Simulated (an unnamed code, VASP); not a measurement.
**BeTe in VASP and in the unnamed code**

```xyz
2
Lattice="0.0000 2.6803 2.6803 2.6803 0.0000 2.6803 2.6803 2.6803 0.0000" Properties=species:S:1:pos:R:3 pbc="T T T"
Be    2.6803    2.6803    2.6803
Te    0.0000    0.0000    0.0000
```

Alike in both runs: task single point; functional PBE-based screened hybrid with a share of 0.25 of exact exchange and HFSCREEN = 0.1; k mesh 5 × 5 × 5; occupations fermi-dirac, width 0.05 eV; no spin polarisation.

|  | VASP | unnamed code |
| --- | --- | --- |
| version | VASP 6.6.1 | unnamed code |
| potentials or method | VASP PAW PBE potentials, release 64 (Be, Te) | unnamed-code PAW |
| plane-wave cutoff (eV) | 520 | 420 |
| valence electrons in the cell | 8 | 18 |

The unnamed code gave:

```
gap on the k mesh at the Fermi level (eV) : none
pressure (GPa)                            : -0.9
```

Estimate VASP's values.

gap on the k mesh at the Fermi level (eV): none; pressure (GPa): -1.2.

VASP's potentials were made for PBE, not for PBE-based screened hybrid. A gap of «none» marks a metal or a gap that the smearing closes. VASP's potentials hold 8 valence electrons a cell and the unnamed code's 18, so a difference there can come from the potentials and not from the codes.

The k mesh is coarse, so the values compare programs but aren't converged. Neither program's run includes spin-orbit coupling.

Time and hardware:

|  | VASP | unnamed code |
| --- | --- | --- |
| wall time | not given | 11 s |
| run on | 1 core | 2 threads |
| processor | AMD EPYC 7R43 (Zen 3) | Arm Neoverse V1 |
| launch command | `mpirun -np 1 vasp_std > vasp.out` | `dft run input.yaml --threads 2 --pin off --max-ram 5632MiB --backend cpu --events-out ev --progress --plain --runs-dir out` |

Each run was timed once on a host shared with other jobs, which can slow it. A run may also have computed things that aren't shown. The unnamed code was a development build.
